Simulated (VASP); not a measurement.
## MgZrH5: single point with PBE

MgZrH5:

```
Mg Zr H
1.0
     3.51706    0.00000    0.00000
     0.00000    3.51706    0.00000
     0.00000    0.00000    4.40464
Mg Zr H
1 1 5
Direct
  0.50000 0.50000 0.00000
  0.00000 0.00000 0.50000
  0.00000 0.50000 0.26471
  0.00000 0.50000 0.73529
  0.50000 0.00000 0.26471
  0.50000 0.00000 0.73529
  0.00000 0.00000 0.00000
```

The cell was generated, and may not be a known phase.

```yaml
Program: VASP 6.6.1
Task: single point
Functional: PBE
Potentials_or_basis: VASP PAW PBE potentials, release 64 (Mg, Zr_sv, H)
Cutoff: 520 eV
k_mesh: 6 × 6 × 4
Occupations: gaussian, width 0.1 eV
Spin: collinear spin
Starting_moments: "[0.0, 1.0, 0.0, 0.0, 0.0, 0.0, 0.0] μB"
Dipole_correction: no
Further_INCAR_settings: ALGO = Normal; EDIFF = 1e-06; NBANDS = 22
```

```json
{"Pressure": "-0.1 GPa", "Largest force": "0.008 eV/Å", "Net moment": "0.00 μB per cell", "Valence electrons inside the program's atomic spheres": "Mg 0.30; Zr 9.78; H 0.58, 0.53 (each value once)"}
```

Forces in eV/Å, atoms in the order of the input:
```
Mg   0.000  0.000  0.000
Zr   0.000  0.000  0.000
H    0.000  0.000 -0.008
H    0.000  0.000  0.008
H    0.000  0.000 -0.008
H    0.000  0.000  0.008
H    0.000  0.000  0.000
```

Stress tensor (GPa, compression positive):
```
-0.03  0.00  0.00
 0.00 -0.03  0.00
 0.00  0.00 -0.31
```

Levels at points of the mesh, in eV from the Fermi level:
Spin up:
```
           k point  band 6  band 7  band 8  band 9  band 10  band 11  band 12  band 13
(0.00, 0.00, 0.00)   -5.94   -4.31   -4.30   -0.18     1.11     1.11     2.59     4.12
(0.50, 0.00, 0.00)   -6.84   -5.03   -4.01   -2.36     0.69     1.50     3.53     3.56
(0.50, 0.50, 0.00)   -5.68   -5.46   -4.56   -4.56    -3.30     3.27     4.41     4.49
(0.00, 0.00, 0.50)   -8.15   -5.34   -2.23    0.09     0.26     0.26     0.34     2.64
(0.50, 0.00, 0.50)   -6.66   -6.42   -4.88   -0.03     0.80     0.83     0.86     3.79
(0.50, 0.50, 0.50)   -6.30   -3.92   -3.92   -3.92    -2.58     0.71     1.34     3.29
```
Spin down:
```
           k point  band 5  band 6  band 7  band 8  band 9  band 10  band 11  band 12  band 13  band 14
(0.00, 0.00, 0.00)  -10.52   -5.94   -4.31   -4.30   -0.18     1.11     1.11     2.59     4.12     4.12
(0.50, 0.00, 0.00)   -8.51   -6.84   -5.03   -4.01   -2.36     0.70     1.50     3.53     3.56     4.16
(0.50, 0.50, 0.00)   -5.68   -5.68   -5.46   -4.56   -4.56    -3.30     3.27     4.41     4.49     4.62
(0.00, 0.00, 0.50)   -8.71   -8.15   -5.34   -2.23    0.09     0.26     0.26     0.34     2.64     7.06
(0.50, 0.00, 0.50)   -7.15   -6.66   -6.42   -4.88   -0.03     0.80     0.84     0.87     3.79     3.97
(0.50, 0.50, 0.50)   -6.30   -6.30   -3.92   -3.92   -3.92    -2.58     0.71     1.34     3.29     4.99
```

It took 3.8 min on 1 thread of Intel Xeon 8259CL (shared host), peak memory 0.2 GiB.
